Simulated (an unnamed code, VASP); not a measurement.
# Two plane-wave programs on GeSe

```
Ge Se
1.0
    10.82000    0.00000    0.00000
     0.00000    3.85000    0.00000
     0.00000    0.00000    4.40000
Ge Se
4 4
Direct
  0.12009 0.25000 0.11563
  0.87991 0.75000 0.88437
  0.37991 0.75000 0.61563
  0.62009 0.25000 0.38437
  0.85469 0.25000 0.49407
  0.14531 0.75000 0.50593
  0.64531 0.75000 0.99407
  0.35469 0.25000 0.00593
```

Alike in both runs: task electric field gradients; functional r2SCAN; k mesh 4 × 11 × 10; occupations fermi-dirac, width 0.02 eV; no spin polarisation.

```csv
,VASP,unnamed code
version,VASP 6.6.1,unnamed code
potentials or method,"VASP PAW PBE potentials, release 64 (Ge_d, Se)","plane-wave PAW, scalar-relativistic"
plane-wave cutoff (eV),450,500
valence electrons in the cell,80,120
```

|  | VASP | unnamed code | unnamed code less VASP |
| --- | --- | --- | --- |
| gap on the k mesh at the Fermi level (eV) | 0.90 | 0.90 | +0.002 |
| pressure (GPa) | 0.3 | 0.5 | +0.18 |
| traceless stress, the component that is largest in VASP (GPa) | -0.30 | -0.28 | +0.023 |
| rms of the force components (eV/Å) | 0.166 | 0.172 | +0.0054 |
| size of Vzz on the site where it differs most (V/Å²) | 65.5 | 70.0 | +4.47 |

VASP's potentials were made for PBE, not for r2SCAN. Atom by atom the forces differ by 0.006 eV/Å (rms over components). The functional is the same, so the differences come from potentials, cutoffs and numerics. VASP's potentials hold 80 valence electrons a cell and the unnamed code's 120, so a difference there can come from the potentials and not from the codes.

Run times:

- unnamed code: 113 s of wall time on 1 thread of an Intel Xeon 6975P-C (Granite Rapids), started by `dft run input.yaml --threads 1 --pin off --max-ram 3072MiB --backend cpu --events-out ev --progress --plain --runs-dir out`.

Each run was timed once on a shared host, so it is rough. A time includes anything else that the run computed. The unnamed code was a development build. These times show the scale of the cost.
